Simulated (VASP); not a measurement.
# CsSnI3 (Pm-3m) in VASP: further runs

Runs on CsSnI3. Level: PBEsol. Tasks: single point, relaxation of cell and atoms.

Program: VASP 6.6.1. These are calculated values, not measurements. Logs are shortened: lines on timing, memory, paths and dates and some standing lists are left out, and cuts for length are marked.

### 1 The cell of the first run

The structure is cubic, space group Pm-3m (No. 221). The conventional cell has a = 6.134 Å, b = 6.134 Å, c = 6.134 Å, α = 90.00°, β = 90.00°, γ = 90.00°. Cs (site symmetry m-3m) has 12 I at 4.34 Å and 8 Sn at 5.31 Å within 5.7 Å. Sn (site symmetry m-3m) has 6 I at 3.07 Å within 4.0 Å. I (site symmetry 4/mmm) has 2 Sn at 3.07 Å within 4.0 Å.

### 2 Single point, PBEsol

The input, INCAR:

```
PREC = Accurate
ENCUT = 520
EDIFF = 1E-7
ISMEAR = 0
SIGMA = 0.01
LREAL = F
LASPH = T
NELM = 60
ALGO = Normal
ISIF = 2
LWAVE = F
LCHARG = F
GGA = PS
NBANDS = 30
```

The input, KPOINTS:

```
Automatic mesh
0
Gamma
  6 6 6
```

The input, POSCAR:

```
CsSnI3
1.0
    6.1337342885      0.0000000000      0.0000000000
    0.0000000000      6.1337342885      0.0000000000
    0.0000000000      0.0000000000      6.1337342885
Cs Sn I
1 1 3
Direct
    0.5000000000      0.5000000000      0.5000000000
    0.0000000000      0.0000000000      0.0000000000
    0.5000000000      0.0000000000      0.0000000000
    0.0000000000      0.5000000000      0.0000000000
    0.0000000000      0.0000000000      0.5000000000
```

Potentials or basis: VASP PAW PBE potentials, release 64 (Cs_sv, Sn_d, I).

Command:

```sh
cat potpaw_PBE.64/Cs_sv/POTCAR potpaw_PBE.64/Sn_d/POTCAR potpaw_PBE.64/I/POTCAR > POTCAR
mpirun -np 1 vasp_std > vasp.out
```

OUTCAR:

```text
PREC = Accurate
   ENCUT = 520
   EDIFF = 1E-7
   ISMEAR = 0
   LREAL = F
   LASPH = T
   NELM = 60
   ISIF = 2
   GGA = PS

 ion  position               nearest neighbor table
   1  0.500  0.500  0.500-
   2  0.000  0.000  0.000-   3 3.07   4 3.07   5 3.07   5 3.07   4 3.07   3 3.07
   3  0.500  0.000  0.000-   2 3.07   2 3.07
   4  0.000  0.500  0.000-   2 3.07   2 3.07
   5  0.000  0.000  0.500-   2 3.07   2 3.07

  LATTYP: Found a simple cubic cell.
 ALAT       =     6.1337342885

  Lattice vectors:

 A1 = (   6.1337342885,   0.0000000000,   0.0000000000)
 A2 = (   0.0000000000,   6.1337342885,   0.0000000000)
 A3 = (   0.0000000000,   0.0000000000,   6.1337342885)

Analysis of symmetry for initial positions (statically):
=====================================================================
 Subroutine PRICEL returns:
 Original cell was already a primitive cell.

 Routine SETGRP: Setting up the symmetry group for a
 simple cubic supercell.

 Subroutine GETGRP returns: Found 48 space group operations
 (whereof 48 operations were pure point group operations)
 out of a pool of 48 trial point group operations.

The static configuration has the point symmetry O_h .

Analysis of symmetry for dynamics (positions and initial velocities):
=====================================================================
 Subroutine PRICEL returns:
 Original cell was already a primitive cell.

 Routine SETGRP: Setting up the symmetry group for a
 simple cubic supercell.

 Subroutine GETGRP returns: Found 48 space group operations
 (whereof 48 operations were pure point group operations)
 out of a pool of 48 trial point group operations.

The dynamic configuration has the point symmetry O_h .

 Subroutine INISYM returns: Found 48 space group operations
 (whereof 48 operations are pure point group operations),
 and found     1 'primitive' translations

----------------------------------------------------------------------------------------

                                     Primitive cell

  volume of cell :     230.7676

  direct lattice vectors                    reciprocal lattice vectors
     6.133734289  0.000000000  0.000000000     0.163032820  0.000000000  0.000000000
     0.000000000  6.133734289  0.000000000     0.000000000  0.163032820  0.000000000
     0.000000000  0.000000000  6.133734289     0.000000000  0.000000000  0.163032820

  length of vectors
     6.133734289  6.133734289  6.133734289     0.163032820  0.163032820  0.163032820

  position of ions in fractional coordinates (direct lattice)
     0.500000000  0.500000000  0.500000000
     0.000000000  0.000000000  0.000000000
     0.500000000  0.000000000  0.000000000
     0.000000000  0.500000000  0.000000000
     0.000000000  0.000000000  0.500000000

  ion indices of the primitive-cell ions
   primitive index   ion index
                 1           1
                 2           2
                 3           3
                 4           4
                 5           5

----------------------------------------------------------------------------------------

 KPOINTS: Automatic mesh

Automatic generation of k-mesh.
 Grid dimensions read from file:
 generate k-points for:    6    6    6

 Generating k-lattice:

  Cartesian coordinates                     Fractional coordinates (reciprocal lattice)
     0.027172137  0.000000000  0.000000000     0.166666667  0.000000000  0.000000000
     0.000000000  0.027172137  0.000000000     0.000000000  0.166666667  0.000000000
     0.000000000  0.000000000  0.027172137     0.000000000  0.000000000  0.166666667

  Length of vectors
     0.027172137  0.027172137  0.027172137

  Shift w.r.t. Gamma in fractional coordinates (k-lattice)
     0.000000000  0.000000000  0.000000000

 Subroutine IBZKPT returns following result:
 ===========================================

 Found     20 irreducible k-points:

 Following reciprocal coordinates:
            Coordinates               Weight
  0.000000  0.000000  0.000000      1.000000
  0.166667  0.000000  0.000000      6.000000
  0.333333  0.000000  0.000000      6.000000
  0.500000  0.000000  0.000000      3.000000
  0.166667  0.166667  0.000000     12.000000
  0.333333  0.166667  0.000000     24.000000
[... 12 lines left out ...]
  0.500000  0.500000  0.333333      6.000000
  0.500000  0.500000  0.500000      1.000000
   k-points           NKPTS =     20   k-points in BZ     NKDIM =     20   number of bands    NBANDS=     30
   number of dos      NEDOS =    301   number of ions     NIONS =      5
   total plane-waves  NPLWV = 110592
   dimension x,y,z NGX =    48 NGY =   48 NGZ =   48
   dimension x,y,z NGXF=    96 NGYF=   96 NGZF=   96
   ions per type =               1   1   3
   NGX,Y,Z   is equivalent  to a cutoff of  13.01, 13.01, 13.01 a.u.
   NGXF,Y,Z  is equivalent  to a cutoff of  26.02, 26.02, 26.02 a.u.
 SYSTEM =  unknown system
   PREC   = accura    normal or accurate (medium, high low for compatibility)
   ISTART =      0    job   : 0-new  1-cont  2-samecut
   ICHARG =      2    charge: 1-file 2-atom 10-const
   ISPIN  =      1    spin polarized calculation?
   LNONCOLLINEAR =      F non collinear calculations
   LSORBIT =      F    spin-orbit coupling
   LASPH  =      T    aspherical Exc in radial PAW
   ENCUT  =  520.0 eV  38.22 Ry    6.18 a.u.  11.40 11.40 11.40*2*pi/ulx,y,z
   NELM   =     60;   NELMIN=  2; NELMDL= -5     # of ELM steps
   EDIFF  = 0.1E-06   stopping-criterion for ELM
   LREAL  =      F    real-space projection
   EDIFFG = 0.1E-05   stopping-criterion for IOM
   NSW    =      0    number of steps for IOM
   IBRION =     -1    ionic relax: 0-MD 1-quasi-New 2-CG
   NFREE  =      0    steps in history (QN), initial steepest desc. (CG)
   ISIF   =      2    stress and relaxation
   ISYM   =      2    0-nonsym 1-usesym 2-fastsym
   POTIM  = 0.5000    time-step for ionic-motion
   TEBEG  =    0.0;   TEEND  =   0.0 temperature during run
   PSTRESS=    0.0 pullay stress
   NELECT =      44.0000    total number of electrons
   NUPDOWN=      -1.0000    fix difference up-down
   EMIN   =  10.00;   EMAX   =-10.00  energy-range for DOS
   EFERMI =   0.00;   METHOD = LEGACY
   ISMEAR =     0;   SIGMA  =   0.01  broadening in eV -4-tet -1-fermi 0-gaus
   EFERMI_NEDOS =   21; number of points for ismear=-14 and -15
   IALGO  =     38    algorithm
   IMIX   =      4    mixing-type and parameters
     AMIX     =   0.40;   BMIX     =  1.00
     AMIX_MAG =   1.60;   BMIX_MAG =  1.00
  volume/ion in A,a.u.               =      46.15       311.46
  Fermi-wavevector in a.u.,A,eV,Ry     =   0.942253  1.780600 12.079801  0.887840
  Thomas-Fermi vector in A             =   2.069844
   LORBIT       =      0    0 simple, 1 ext, 2 COOP (PROOUT), +10 PAW based schemes
   GGA     = PS    functional components
   LHFCALC =     F    Hartree Fock is set to
   AEXX    =    0.0000 exact exchange contribution
   IVDW    =     0    specifies the selected vdW correction
   LEPSILON=     F    determine dielectric tensor
   LRPA    =     F    only Hartree local field effects (RPA)
 non-spin polarized calculation
 Gauss-broadening in eV      SIGMA  =   0.01
  energy-cutoff  :      520.00
  volume of cell :      230.77
 maximum number of plane-waves:      6246
 NGX is ok and might be reduce to    48
   NGX = 23   NGY = 23   NGZ = 23

 number of electron      44.0000010 magnetization

 Free energy of the ion-electron system (eV)
  ---------------------------------------------------
  ext. energy  EPLUGINS =         0.00000000
  ---------------------------------------------------
  free energy    TOTEN  =       -15.07921697 eV

  energy without entropy =      -15.07921697  energy(sigma->0) =      -15.07921697

 E-fermi :   3.2705     XC(G=0):  -7.8380

 val. band max:        3.2286193465   @ k =   0.5000   0.5000   0.5000
 cond. band min:       3.3247045546   @ k =   0.5000   0.5000   0.5000
 fundamental gap:      0.0960852081
 Fermi energy:         3.2705191900

 k-point     1 :       0.0000    0.0000    0.0000
  band No.  band energies     occupation
      1     -19.2103      2.00000
      2     -18.9103      2.00000
      3     -18.9103      2.00000
      4     -18.8835      2.00000
      5     -18.8835      2.00000
      6     -18.8835      2.00000
[... 22 lines left out ...]
     29       7.9380      0.00000
     30       7.9380      0.00000

 k-point     2 :       0.1667    0.0000    0.0000
  band No.  band energies     occupation
      1     -19.2101      2.00000
      2     -18.9103      2.00000
      3     -18.9098      2.00000
      4     -18.8835      2.00000
      5     -18.8835      2.00000
      6     -18.8835      2.00000
[... 22 lines left out ...]
     29       6.9059      0.00000
     30       7.8479      0.00000

 k-point     3 :       0.3333    0.0000    0.0000
  band No.  band energies     occupation
      1     -19.2098      2.00000
      2     -18.9103      2.00000
      3     -18.9087      2.00000
      4     -18.8836      2.00000
      5     -18.8836      2.00000
      6     -18.8835      2.00000
[... 22 lines left out ...]
     29       7.2319      0.00000
     30       7.7907      0.00000

 k-point     4 :       0.5000    0.0000    0.0000
  band No.  band energies     occupation
      1     -19.2097      2.00000
      2     -18.9103      2.00000
      3     -18.9082      2.00000
      4     -18.8837      2.00000
      5     -18.8837      2.00000
      6     -18.8835      2.00000
[... 484 lines left out ...]
     29       7.2839      0.00000
     30       7.8779      0.00000

 k-point    19 :       0.5000    0.5000    0.3333
  band No.  band energies     occupation
      1     -19.2089      2.00000
      2     -18.9077      2.00000
      3     -18.9072      2.00000
      4     -18.8839      2.00000
      5     -18.8838      2.00000
      6     -18.8838      2.00000
[... 22 lines left out ...]
     29       7.1213      0.00000
     30       8.0414      0.00000

 k-point    20 :       0.5000    0.5000    0.5000
  band No.  band energies     occupation
      1     -19.2088      2.00000
      2     -18.9072      2.00000
      3     -18.9072      2.00000
      4     -18.8839      2.00000
      5     -18.8839      2.00000
      6     -18.8839      2.00000
[... 22 lines left out ...]
     29       6.9641      0.00000
     30       8.2383      0.00000

------------------------ aborting loop because EDIFF is reached ----------------------------------------

  FORCE on cell =-STRESS in cart. coord.  units (eV):
  Direction    XX          YY          ZZ          XY          YZ          ZX
  --------------------------------------------------------------------------------------
  -------------------------------------------------------------------------------------
  Total        0.0439280      0.0439280      0.0439280     -0.0000000      0.0000000     -0.0000000
  in kB        0.3049837      0.3049837      0.3049837     -0.0000000      0.0000000     -0.0000000
  external PRESSURE =       0.3049837 kB  Pullay stress =       0.0000000 kB

 VOLUME and BASIS-vectors are now :
 -----------------------------------------------------------------------------
  energy-cutoff  :      520.00
  volume of cell :      230.77
      direct lattice vectors                 reciprocal lattice vectors
     6.133734289  0.000000000  0.000000000     0.163032820  0.000000000  0.000000000
     0.000000000  6.133734289  0.000000000     0.000000000  0.163032820  0.000000000
     0.000000000  0.000000000  6.133734289     0.000000000  0.000000000  0.163032820

 POSITION                                       TOTAL-FORCE (eV/Angst)
 -----------------------------------------------------------------------------------
      3.06687      3.06687      3.06687         0.000000      0.000000      0.000000
      0.00000      0.00000      0.00000         0.000000      0.000000      0.000000
      3.06687      0.00000      0.00000         0.000000      0.000000      0.000000
      0.00000      3.06687      0.00000         0.000000      0.000000      0.000000
      0.00000      0.00000      3.06687         0.000000      0.000000      0.000000
 -----------------------------------------------------------------------------------
    total drift:                                0.000000     -0.000000      0.000000

  FREE ENERGIE OF THE ION-ELECTRON SYSTEM (eV)
  ---------------------------------------------------
  free  energy   TOTEN  =       -15.0792169701 eV

  energy  without entropy=      -15.0792169701  energy(sigma->0) =      -15.07921697
```

It took 63 s on 1 thread of Intel Xeon 8481C, shared host; peak memory 0.41 GiB.

Results:

```
Free energy            : -15.0792 eV
Pressure               : 0.0 GPa
Band gap on the k mesh : 0.10 eV
```

Caveat: semilocal functionals underestimate gaps, and a narrow one can read as zero; the PAW data sets were made with another functional, which shifts forces and pressure a little; spin-orbit coupling is left out, which moves the levels of the heavy elements.

### 3 Relaxation of cell and atoms, PBEsol

This run uses another cell than the first one, of 47.90 Å³/atom.

The input, INCAR:

```
ALGO = Normal ; EDIFF = 1E-6
EDIFFG = -0.005 ; ENCUT = 600
GGA = PS ; IBRION = 2
ISIF = 3 ; ISMEAR = 0
LASPH = True ; LCHARG = False
LREAL = False ; LWAVE = False
NELM = 100 ; NSW = 80
PREC = Accurate ; SIGMA = 0.01
```

The input, KPOINTS:

```
k-points
0
Gamma
  6 6 6
```

Edit POSCAR of step 2 so:

```diff
@@ -2,5 +2,5 @@
 1.0
-    6.1337342885      0.0000000000      0.0000000000
-    0.0000000000      6.1337342885      0.0000000000
-    0.0000000000      0.0000000000      6.1337342885
+    6.2100000000      0.0000000000      0.0000000000
+    0.0000000000      6.2100000000      0.0000000000
+    0.0000000000      0.0000000000      6.2100000000
 Cs Sn I
```

Potentials or basis: VASP PAW PBE potentials, release 64 (Cs_sv, Sn_d, I).

Command:

```sh
cat potpaw_PBE.64/Cs_sv/POTCAR potpaw_PBE.64/Sn_d/POTCAR potpaw_PBE.64/I/POTCAR > POTCAR
mpirun -np 1 vasp_std > vasp.out
```

It took 2.2 min on 1 thread of Intel Xeon 8481C, shared host; peak memory 0.48 GiB.

Results (log left out):

```yaml
Free_energy: -15.0801 eV
Relaxed_volume: 46.25 Å³/atom
Relaxed_cell: a = 6.138 Å, b = 6.138 Å, c = 6.138 Å, α = 90.00°, β = 90.00°, γ = 90.00°
Space_group_after_relaxing_to_0.1_Å: Pm-3m (No. 221)
Energy_gained_by_relaxing: 3.1 meV/atom
Ionic_steps: 3
Pressure_after_relaxing: 0.0 GPa
Band_gap_on_the_k_mesh: 0.11 eV
```

Step by step:
```tsv
step	energy change (eV)	largest force (eV/Å)	pressure (GPa)	volume (Å³)
1	0.0000	0.0000	-0.60	239.48
2	-0.0145	0.0000	-0.15	233.30
3	-0.0155	0.0000	0.00	231.23
```

Final structure:
```
CELL_PARAMETERS angstrom
6.13787 0.00000 0.00000
0.00000 6.13787 0.00000
0.00000 0.00000 6.13787
ATOMIC_POSITIONS crystal
Cs 0.50000 0.50000 0.50000
Sn 0.00000 0.00000 0.00000
I 0.50000 0.00000 0.00000
I 0.00000 0.50000 0.00000
I 0.00000 0.00000 0.50000
```

Levels at points of the mesh, in eV from the valence-band top:
| k point | band 18 | band 19 | band 20 | band 21 | band 22 | band 23 | band 24 | band 25 | band 26 |
| --- | --- | --- | --- | --- | --- | --- | --- | --- | --- |
| (0.00, 0.00, 0.00) | -2.57 | -2.57 | -2.39 | -2.39 | -2.39 | 1.89 | 2.79 | 2.79 | 3.11 |
| (0.50, 0.00, 0.00) | -2.84 | -2.76 | -2.53 | -2.53 | -1.70 | 0.92 | 3.52 | 3.63 | 3.93 |
| (0.50, 0.50, 0.00) | -2.92 | -2.92 | -2.75 | -1.94 | -0.84 | 0.59 | 0.59 | 3.90 | 3.97 |
| (0.50, 0.50, 0.50) | -2.74 | -1.92 | -1.92 | -1.92 | 0.00 | 0.11 | 0.11 | 0.11 | 2.69 |

Caveat: semilocal functionals underestimate gaps, and a narrow one can read as zero; the PAW data sets were made with another functional, which shifts forces and pressure a little; spin-orbit coupling is left out, which moves the levels of the heavy elements. A k mesh can miss the band edges.
